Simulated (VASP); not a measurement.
Set up this calculation in VASP 6.6.1, as the native input.

- Task: relaxation of cell and atoms
- Functional: PBE
- Potentials or basis: VASP PAW PBE potentials, release 64 (B, P)
- Cutoff: 600 eV
- k mesh: 12 × 12 × 12
- Occupations: gaussian, width 0.1 eV
- Spin: no spin polarisation
- Dipole correction: no
- Further INCAR settings: ALGO = Normal; EDIFF = 1e-07; IBRION = 2; EDIFFG = -0.01; NSW = 100; ISIF = 3

The structure of B7P lies in POSCAR:

```
B7P
1.0
    0.0000000000      2.9941794350      2.9941794350
    2.9941794350      0.0000000000      2.9941794350
    2.9941794350      2.9941794350      0.0000000000
B P
7 1
Direct
    0.5000000000      0.5000000000      0.5000000000
    0.5000000000      0.0000000000      0.0000000000
    0.5000000000      0.0000000000      0.5000000000
    0.0000000000      0.5000000000      0.5000000000
    0.0000000000      0.5000000000      0.0000000000
    0.5000000000      0.5000000000      0.0000000000
    0.0000000000      0.0000000000      0.5000000000
    0.0000000000      0.0000000000      0.0000000000
```

The cell was generated, and may not be a known phase.

These files were run (other wordings do the same):

INCAR

```
SYSTEM = B7P
PREC = Accurate
ENCUT = 600
EDIFF = 1E-7
ISMEAR = 0
SIGMA = 0.1
LREAL = .False.
LASPH = .True.
NELM = 80
ALGO = Normal
ISIF = 3
LWAVE = .False.
LCHARG = .False.
GGA = PE
IBRION = 2
NSW = 100
EDIFFG = -0.01
```

KPOINTS

```
Automatic mesh
0
Gamma
  12 12 12
  0 0 0
```

Potentials or basis: VASP PAW PBE potentials, release 64 (B, P).

The run is started by

```console
$ cat potpaw_PBE.64/B/POTCAR potpaw_PBE.64/P/POTCAR > POTCAR
$ mpirun -np 1 vasp_std > vasp.out
```

It gave:

```
Pressure after relaxing : 0.2 GPa
Band gap on the k mesh  : zero (bands 13 and 14 overlap by 3.52 eV)
```

Caveat: the relaxation stopped at its first step, so nothing moved.

It took 75 s on 1 thread of Intel(R) Xeon(R) Platinum 8259CL CPU @ 2.50GHz (Skylake/Cascade Lake), on a shared host, peak memory 0.23 GiB.
